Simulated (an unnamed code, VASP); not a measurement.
**One calculation of Al2Cu, two programs**

File POSCAR:

```
Al2Cu
1.0
    0.0000000000     -4.0880282815      0.0000000000
    0.0000000000      0.0000000000     -2.8513253939
   13.2640848444      0.0000000000      0.0000000000
Al Cu
6 3
Direct
    0.0000000000      0.5000000000      0.0770352935
    0.0000000000      0.5000000000      0.3852381080
    0.0000000000      0.5000000000      0.6934409226
    0.5000000000      0.5000000000      0.8475423299
    0.5000000000      0.5000000000      0.2311367008
    0.5000000000      0.5000000000      0.5393395153
    0.0000000000      0.0000000000      0.2311367008
    0.0000000000      0.0000000000      0.5393395153
    0.0000000000      0.0000000000      0.8475423299
```

INCAR.step1

```
  PREC = Accurate
  ENCUT = 520
  ISMEAR = 0
  SIGMA = 0.15
  LREAL = F
  LASPH = T
  NELM = 60
  NBANDS = 36
  GGA = PE
  ALGO = Normal
  EDIFF = 1E-4
  LWAVE = T
  LCHARG = F
  KPAR = 4
```

Contents of INCAR.step2:

```
  PREC = Accurate
  ENCUT = 520
  EDIFF = 1E-6
  ISMEAR = 0
  SIGMA = 0.15
  LREAL = F
  LASPH = T
  NELM = 60
  ALGO = Normal
  ISIF = 2
  LWAVE = F
  LCHARG = T
  METAGGA = R2SCAN
  LMIXTAU = T
  LVHAR = T
  NBANDS = 36
  ISTART = 1
  KPAR = 4
```

KPOINTS

```
Automatic mesh
0
Gamma
  11 16 4
```

Input for the unnamed code:

```yaml
crystal:
  lattice:
    - [0.0, -4.0880282815, 0.0]
    - [0.0, 0.0, -2.8513253939]
    - [13.2640848444, 0.0, 0.0]
  atoms:
    - { symbol: Al, position: [0.0, 0.5, 0.0770352935] }
    - { symbol: Al, position: [0.0, 0.5, 0.385238108] }
    - { symbol: Al, position: [0.0, 0.5, 0.6934409226] }
    - { symbol: Al, position: [0.5, 0.5, 0.8475423299] }
    - { symbol: Al, position: [0.5, 0.5, 0.2311367008] }
    - { symbol: Al, position: [0.5, 0.5, 0.5393395153] }
    - { symbol: Cu, position: [0.0, 0.0, 0.2311367008] }
    - { symbol: Cu, position: [0.0, 0.0, 0.5393395153] }
    - { symbol: Cu, position: [0.0, 0.0, 0.8475423299] }
basis:
  ecutwfc: 500
kpoints:
  mp_grid: { grid: [11, 16, 4] }
hamiltonian:
  xc: r2scan
scf:
  occupations: { method: gaussian, width: 0.15 }
output:
  forces: true
  stress: true
  eigenvalues: true
```

Alike in both runs: task single point; functional r2SCAN; k mesh 11 × 16 × 4; occupations gaussian, width 0.15 eV; no spin polarisation.

```csv
,VASP,unnamed code
version,VASP 6.6.1,unnamed code
potentials or method,"VASP PAW PBE potentials, release 64 (Al, Cu)","scalar-relativistic, plane waves, PAW"
plane-wave cutoff (eV),520,500
valence electrons in the cell,51,75
```

The unnamed code gave:

| Quantity | Value |
| --- | --- |
| gap on the k mesh at the Fermi level (eV) | none |
| pressure (GPa) | -2.0 |
| traceless stress, the component that is largest in VASP (GPa) | 2.25 |
| rms of the force components (eV/Å) | 0.226 |

**Question.** What did VASP give for the same quantities?

**Answer.** gap on the k mesh at the Fermi level (eV): none; pressure (GPa): -2.1; traceless stress, the component that is largest in VASP (GPa): 2.23; rms of the force components (eV/Å): 0.227.

VASP's potentials were made for PBE, not for r2SCAN. Atom by atom the forces differ by 0.004 eV/Å (rms over components). A gap of «none» marks a metal or a gap that the smearing closes. VASP's potentials hold 51 valence electrons a cell and the unnamed code's 75, so a difference there can come from the potentials and not from the codes.

Cost of the runs:

|  | unnamed code | VASP |
| --- | --- | --- |
| wall time | 219 s | not given |
| run on | 2 threads | 4 cores (one MPI rank each) |
| processor | Intel Xeon at 2.5 GHz (Skylake/Cascade Lake) | virtual AMD Turin |
| launch command | `dft run input.yaml --threads 2 --pin off --max-ram 5120MiB --backend cpu --events-out ev --progress --plain --runs-dir out` | `mpirun -np 4 vasp_std > vasp.out` |

Each time is that of a single run on a host shared with other jobs, which can slow it. A time includes anything else that the run computed. The unnamed code was a development build. These times show the scale of the cost.
